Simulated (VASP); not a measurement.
A run of VASP 6.6.1 is set up as follows.

The input INCAR:

```
SYSTEM = MgO
PREC = Accurate
ENCUT = 840
EDIFF = 1E-6
ISMEAR = -1
SIGMA = 0.02
LREAL = .FALSE.
LASPH = .TRUE.
NELM = 120
ALGO = Normal
ISIF = 2
LWAVE = .FALSE.
LCHARG = .TRUE.
GGA = PE
LELF = .TRUE.
LVHAR = .TRUE.
NBANDS = 15
GGA_COMPAT = .FALSE.
```

File KPOINTS:

```
regular mesh
0
G
  8 8 8
  0 0 0
```

Contents of POSCAR:

```
MgO
1.0
    0.0000000000      2.1056500000      2.1056500000
    2.1056500000      0.0000000000      2.1056500000
    2.1056500000      2.1056500000      0.0000000000
Mg O
1 1
Direct
    0.0000000000      0.0000000000      0.0000000000
    0.5000000000      0.5000000000      0.5000000000
```

Potentials or basis: VASP PAW PBE potentials, release 64 (Mg_sv, O).

Launch:

```sh
$ cat potpaw_PBE.64/Mg_sv/POTCAR potpaw_PBE.64/O/POTCAR > POTCAR
$ mpirun -np 1 vasp_std > vasp.out
```

Estimate the band gap on the k mesh.

4.75 eV.

Estimate the pressure.

4.9 GPa.

Caveat: the cell stands under pressure.

The PBE single point behind this (2 atoms in its input) took 9.4 s of wall time on one MPI rank of Intel Xeon Platinum 8488C (Sapphire Rapids). The host was shared with other jobs, which can slow a run.
